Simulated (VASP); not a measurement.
# Ni (Fm-3m) in VASP: single point with revPBE+D3(BJ)

Aim: the single point of Ni with revPBE+D3(BJ).

All numbers are computed with VASP 6.6.1; they aren't measurements. Logs are shortened: lines on timing, memory, paths and dates and some standing lists are left out, and cuts for length are marked.

## Step 1: The cell of the first run

It takes space group Fm-3m (No. 225, cubic). The conventional cell has a = 3.463 Å, b = 3.463 Å, c = 3.463 Å, α = 90.00°, β = 90.00°, γ = 90.00°. Ni (site symmetry m-3m) has 12 Ni at 2.45 Å within 3.2 Å.

## Step 2: Single point, revPBE+D3(BJ), collinear spin, ferromagnetic start

INCAR reads:

```
SYSTEM = Ni
PREC     = Accurate       ! precision mode
ENCUT    = 600            ! plane-wave cutoff, eV
EDIFF    = 1E-6           ! SCF threshold, eV
ISMEAR   = 0              ! smearing method
SIGMA    = 0.1            ! smearing width, eV
LREAL    = .False.        ! projectors in reciprocal space
LASPH    = .True.         ! aspherical terms in the spheres
NELM     = 200            ! most SCF steps
ALGO     = Normal         ! electronic algorithm
ISIF     = 2              ! what is computed and relaxed
LWAVE    = .False.        ! write WAVECAR
LCHARG   = .True.         ! write CHGCAR
ISPIN    = 2              ! spin polarisation
MAGMOM   = 0.81           ! initial moments
LORBIT   = 11             ! projections on sites
LMAXMIX  = 4              ! l up to which the mixer works
GGA      = RE             ! functional
IVDW     = 12             ! dispersion correction
LELF     = .True.         ! ELF
LVHAR    = .True.       
NBANDS   = 15             ! bands
GGA_COMPAT= .False.
```

KPOINTS reads:

```
regular mesh
0
Gamma
  20 20 20
  0 0 0
```

POSCAR reads:

```
Ni
1.0
    0.0000000000      1.7316298429      1.7316298429
    1.7316298429      0.0000000000      1.7316298429
    1.7316298429      1.7316298429      0.0000000000
Ni
1
Direct
    0.0000000000      0.0000000000      0.0000000000
```

Potentials or basis: VASP PAW PBE potentials, release 64 (Ni).

Started as:

```sh
$ cat potpaw_PBE.64/Ni/POTCAR > POTCAR
$ mpirun -np 1 vasp_std > vasp.out
```

OUTCAR:

```text
SYSTEM = Ni
   PREC = Accurate
   ENCUT = 600
   EDIFF = 1E-6
   ISMEAR = 0
   LREAL = .False.
   LASPH = .True.
   NELM = 200
   ISIF = 2
   ISPIN = 2
   LORBIT = 11
   GGA = RE
   IVDW = 12
 IVDW          = 12

 ion  position               nearest neighbor table
   1  0.000  0.000  0.000-

  LATTYP: Found a face centered cubic cell.
 ALAT       =     3.4632596858

  Lattice vectors:

 A1 = (   0.0000000000,   1.7316298429,   1.7316298429)
 A2 = (   1.7316298429,   0.0000000000,   1.7316298429)
 A3 = (   1.7316298429,   1.7316298429,   0.0000000000)

Analysis of symmetry for initial positions (statically):
=====================================================================
 Subroutine PRICEL returns:
 Original cell was already a primitive cell.

 Routine SETGRP: Setting up the symmetry group for a
 face centered cubic supercell.

 Subroutine GETGRP returns: Found 48 space group operations
 (whereof 48 operations were pure point group operations)
 out of a pool of 48 trial point group operations.

The static configuration has the point symmetry O_h .

Analysis of symmetry for dynamics (positions and initial velocities):
=====================================================================
 Subroutine PRICEL returns:
 Original cell was already a primitive cell.

 Routine SETGRP: Setting up the symmetry group for a
 face centered cubic supercell.

 Subroutine GETGRP returns: Found 48 space group operations
 (whereof 48 operations were pure point group operations)
 out of a pool of 48 trial point group operations.

The dynamic configuration has the point symmetry O_h .

Analysis of structural, dynamic, and magnetic symmetry:
=====================================================================
 Subroutine PRICEL returns:
 Original cell was already a primitive cell.

 Routine SETGRP: Setting up the symmetry group for a
 face centered cubic supercell.

 Subroutine GETGRP returns: Found 48 space group operations
 (whereof 48 operations were pure point group operations)
 out of a pool of 48 trial point group operations.

The overall configuration has the point symmetry O_h .

 Subroutine INISYM returns: Found 48 space group operations
 (whereof 48 operations are pure point group operations),
 and found     1 'primitive' translations

----------------------------------------------------------------------------------------

                                     Primitive cell

  volume of cell :      10.3847

  direct lattice vectors                    reciprocal lattice vectors
     0.000000000  1.731629843  1.731629843    -0.288745312  0.288745312  0.288745312
     1.731629843  0.000000000  1.731629843     0.288745312 -0.288745312  0.288745312
     1.731629843  1.731629843  0.000000000     0.288745312  0.288745312 -0.288745312
[... 127 lines left out ...]
  ---------------------------------------------------
  free energy    TOTEN  =        -5.03432532 eV

  energy without entropy =       -5.02610334  energy(sigma->0) =       -5.03021433

 E-fermi :  10.1626     XC(G=0): -13.4444

 val. band max:       10.1620724508   @ k =  -0.2500   0.1000   0.0000
 cond. band min:      10.1630281720   @ k =   0.4500   0.1500   0.0500
 fundamental gap:      0.0009557212
 Fermi energy:        10.1626112365

 spin component 1

 k-point     1 :       0.0000    0.0000    0.0000
  band No.  band energies     occupation
      1       0.8327      1.00000
      2       7.5958      1.00000
      3       7.5958      1.00000
      4       7.5958      1.00000
      5       8.8504      1.00000
      6       8.8504      1.00000
      7      34.2531      0.00000
      8      38.5268      0.00000
      9      38.5268      0.00000
     10      38.5268      0.00000
     11      41.6252      0.00000
     12      41.6252      0.00000
     13      41.6252      0.00000
     14      44.4016      0.00000
[... 403 lines left out ...]
      4       7.8652      1.00000
      5       9.2064      1.00000
      6       9.5785      1.00000
      7      19.6913      0.00000
      8      32.3458      0.00000
      9      34.8935      0.00000
     10      37.0055      0.00000
     11      38.8437      0.00000
     12      40.7497      0.00000
     13      45.1992      0.00000
     14      52.0879      0.00000
     15      53.4779      0.00000

 [... further k-points ...]

 spin component 2

 k-point     1 :       0.0000    0.0000    0.0000
  band No.  band energies     occupation
      1       0.7806      1.00000
      2       8.3599      1.00000
      3       8.3599      1.00000
      4       8.3599      1.00000
      5       9.4389      1.00000
      6       9.4389      1.00000
      7      34.0699      0.00000
      8      38.4829      0.00000
      9      38.4829      0.00000
     10      38.4829      0.00000
     11      41.7074      0.00000
     12      41.7074      0.00000
     13      41.7074      0.00000
     14      44.2682      0.00000
[... 403 lines left out ...]
      4       8.3771      1.00000
      5       9.9465      0.99888
      6      10.2806      0.04760
      7      19.9339      0.00000
      8      32.2810      0.00000
      9      34.8931      0.00000
     10      37.0939      0.00000
     11      38.8542      0.00000
     12      40.7506      0.00000
     13      45.2498      0.00000
     14      52.1500      0.00000
     15      53.8284      0.00000

 [... further k-points ...]

------------------------ aborting loop because EDIFF is reached ----------------------------------------

 Edisp (eV)   -0.93659

 E8    (eV) :    -0.6542

  FORCE on cell =-STRESS in cart. coord.  units (eV):
  Direction    XX          YY          ZZ          XY          YZ          ZX
  --------------------------------------------------------------------------------------
  -------------------------------------------------------------------------------------
  Total      -0.00824    -0.00824    -0.00824     0.00000    -0.00000    -0.00000
  in kB      -1.27106    -1.27106    -1.27106     0.00000    -0.00000    -0.00000
  external pressure =       -1.27 kB  Pullay stress =        0.00 kB

 VOLUME and BASIS-vectors are now :
 -----------------------------------------------------------------------------
  energy-cutoff  :      600.00
  volume of cell :       10.38
      direct lattice vectors                 reciprocal lattice vectors
     0.000000000  1.731629843  1.731629843    -0.288745312  0.288745312  0.288745312
     1.731629843  0.000000000  1.731629843     0.288745312 -0.288745312  0.288745312
     1.731629843  1.731629843  0.000000000     0.288745312  0.288745312 -0.288745312

 POSITION                                       TOTAL-FORCE (eV/Angst)
 -----------------------------------------------------------------------------------
      0.00000      0.00000      0.00000        -0.000000     -0.000000     -0.000000
 -----------------------------------------------------------------------------------
    total drift:                                0.000000      0.000000      0.000000

  FREE ENERGIE OF THE ION-ELECTRON SYSTEM (eV)
  ---------------------------------------------------
  free  energy   TOTEN  =        -5.9709111754 eV

  energy  without entropy=       -5.9626891994  energy(sigma->0) =       -5.96680019

 total charge

# of ion       s       p       d       tot
------------------------------------------
    1        0.517   0.540   8.334   9.392

 magnetization (x)

# of ion       s       p       d       tot
------------------------------------------
    1       -0.007  -0.027   0.666   0.631
```

OSZICAR:

```text
N       E                     dE             d eps       ncg     rms          rms(c)
DAV:   1     0.370344350315E+02    0.37034E+02   -0.46635E+03 16336   0.967E+02
DAV:   2    -0.430694711993E+01   -0.41341E+02   -0.38323E+02 17054   0.178E+02
DAV:   3    -0.597521300636E+01   -0.16683E+01   -0.16469E+01 19091   0.339E+01
DAV:   4    -0.598500506877E+01   -0.97921E-02   -0.97903E-02 18613   0.252E+00
DAV:   5    -0.598511016325E+01   -0.10509E-03   -0.10509E-03 19562   0.233E-01    0.101E+01
DAV:   6    -0.529752834064E+01    0.68758E+00   -0.11547E+01 22298   0.379E+01    0.539E+00
DAV:   7    -0.505233026174E+01    0.24520E+00   -0.18003E+00 20035   0.136E+01    0.215E+00
DAV:   8    -0.503643503508E+01    0.15895E-01   -0.25051E-02 20609   0.115E+00    0.961E-01
DAV:   9    -0.503459511537E+01    0.18399E-02   -0.15713E-03 25440   0.253E-01    0.242E-01
DAV:  10    -0.503433319576E+01    0.26192E-03   -0.26110E-04 25467   0.847E-02    0.442E-02
DAV:  11    -0.503432531257E+01    0.78832E-05   -0.43917E-05 23895   0.480E-02    0.327E-02
DAV:  12    -0.503432531616E+01   -0.35925E-08   -0.12616E-06 17784   0.914E-03
   1 F= -.59709112E+01 E0= -.59668002E+01  d E =-.822198E-02  mag=     0.6232
```

It took 93 s on 1 thread of Intel Xeon 8481C, shared host; peak memory 0.2 GiB.

What came out:

```
Free energy                                           : -5.9709 eV
Pressure                                              : -0.1 GPa
Net moment                                            : 0.62 μB per cell
Site moments                                          : Ni +0.63 μB
Valence electrons inside the program's atomic spheres : Ni 9.39
Dispersion energy per atom                            : -0.937 eV
```

Levels at points of the mesh, in eV from the Fermi level:
Spin up:
```tsv
k point	band 1	band 2	band 3	band 4	band 5	band 6	band 7	band 8	band 9	band 10
(0.00, 0.00, 0.00)	-9.33	-2.57	-2.57	-2.57	-1.31	-1.31	24.09	28.36	28.36	28.36
(0.50, 0.00, 0.00)	-5.10	-2.55	-2.55	-0.61	-0.61	-0.38	6.01	22.55	25.54	25.54
(0.50, 0.50, 0.00)	-4.94	-4.46	-0.55	-0.47	-0.47	2.49	9.64	15.29	15.29	20.30
```
Spin down:
```
           k point  band 1  band 2  band 3  band 4  band 5  band 6  band 7  band 8  band 9  band 10
(0.00, 0.00, 0.00)   -9.38   -1.80   -1.80   -1.80   -0.72   -0.72   23.91   28.32   28.32    28.32
(0.50, 0.00, 0.00)   -4.67   -1.93   -1.93   -0.46    0.16    0.16    6.44   22.39   25.61    25.61
(0.50, 0.50, 0.00)   -4.61   -3.84    0.06    0.41    0.41    2.43    9.88   15.28   15.28    20.46
```

Caveat: the PAW data sets were made with another functional, which shifts forces and pressure a little.
